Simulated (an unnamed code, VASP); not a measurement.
One calculation of Al4P4CO, two programs

Contents of INCAR:

```
PREC     = Accurate       # precision mode
ENCUT    = 520            # plane-wave cutoff, eV
EDIFF    = 1E-6           # SCF threshold, eV
ISMEAR   = 0              # smearing method
SIGMA    = 0.05           # smearing width, eV
LREAL    = F              # projectors in reciprocal space
LASPH    = T              # aspherical terms in the spheres
NELM     = 120            # most SCF steps
ALGO     = Normal         # electronic algorithm
ISIF     = 2              # what is computed and relaxed
LWAVE    = F              # write WAVECAR
LCHARG   = F              # write CHGCAR
LDIPOL   = T            
IDIPOL   = 3            
DIPOL    = 0.5 0.5 0.215
GGA      = PE             # functional
IVDW     = 12             # dispersion correction
NBANDS   = 32             # bands
GGA_COMPAT= F            
NELMDL   = -8
```

The input KPOINTS:

```
Automatic mesh
0
Gamma
  6 6 1
```

Contents of POSCAR:

```
Al4P4CO
1.0
    7.8537136616     -0.0000000001      0.0000000000
   -3.9268568308      6.8015155450      0.0000000000
    0.0000000000      0.0000000000     18.0017745678
Al P C O
4 4 1 1
Direct
    0.1666666667      0.3333333333      0.2222003161
    0.1666666667      0.8333333333      0.2222003161
    0.6666666667      0.3333333333      0.2222003161
    0.6666666667      0.8333333333      0.2222003161
    0.3333333333      0.1666666667      0.2222988935
    0.3333333333      0.6666666667      0.2222988935
    0.8333333333      0.1666666667      0.2222988935
    0.8333333333      0.6666666667      0.2222988935
    0.5000000000      0.0000000000      0.1522072166
    0.5000000000      0.0000000000      0.2166453082
```

Input for the unnamed code:

```yaml
crystal:
  lattice:
    - [7.8537136616, -1.0e-10, 0.0]
    - [-3.9268568308, 6.801515545, 0.0]
    - [0.0, 0.0, 18.0017745678]
  atoms:
    - { symbol: Al, position: [0.1666666667, 0.3333333333, 0.2222003161] }
    - { symbol: Al, position: [0.1666666667, 0.8333333333, 0.2222003161] }
    - { symbol: Al, position: [0.6666666667, 0.3333333333, 0.2222003161] }
    - { symbol: Al, position: [0.6666666667, 0.8333333333, 0.2222003161] }
    - { symbol: P, position: [0.3333333333, 0.1666666667, 0.2222988935] }
    - { symbol: P, position: [0.3333333333, 0.6666666667, 0.2222988935] }
    - { symbol: P, position: [0.8333333333, 0.1666666667, 0.2222988935] }
    - { symbol: P, position: [0.8333333333, 0.6666666667, 0.2222988935] }
    - { symbol: C, position: [0.5, 0.0, 0.1522072166] }
    - { symbol: O, position: [0.5, 0.0, 0.2166453082] }
basis:
  ecutwfc: 420
kpoints:
  mp_grid: { grid: [6, 6, 1] }
hamiltonian:
  xc: pbe
  dispersion: d3bj
scf:
  occupations: { method: gaussian, width: 0.05 }
output:
  forces: true
  eigenvalues: true
efield:
  axis: 3
  dipole_correction: true
  ramp_width: 0.04
```

Alike in both runs: task single point; functional PBE; dispersion D3(BJ); k mesh 6 × 6 × 1; occupations gaussian, width 0.05 eV; no spin polarisation.

|  | VASP | unnamed code |
| --- | --- | --- |
| version | VASP 6.6.1 | unnamed code |
| potentials or method | VASP PAW PBE potentials, release 64 (Al, P, C, O), cutoff 520 eV | scalar-relativistic, plane waves, PAW |
| valence electrons in the cell | 42 | 42 |

The unnamed code gave:

- gap on the k mesh at the Fermi level (eV): 1.53
- least direct gap on the mesh (eV): 1.59
- rms of the force components (eV/Å): 1.460

**Question.** Which values does VASP return?

**Answer.** gap on the k mesh at the Fermi level (eV): 1.52; least direct gap on the mesh (eV): 1.59; rms of the force components (eV/Å): 1.624.

Atom by atom the forces differ by 0.210 eV/Å (rms over components).

Noted on VASP's run: the standard files for N, O and F lose accuracy on very short bonds.

Run times:

- unnamed code: 26 s of wall time on 1 thread of an Arm Neoverse V1, started by `dft run input.yaml --threads 1 --pin off --max-ram 3072MiB --backend cpu --events-out ev --progress --plain --runs-dir out`.

Each time is that of a single run on a shared host, so it is rough. A run may also have computed things that aren't shown. The unnamed code was a development build. These times show the scale of the cost.
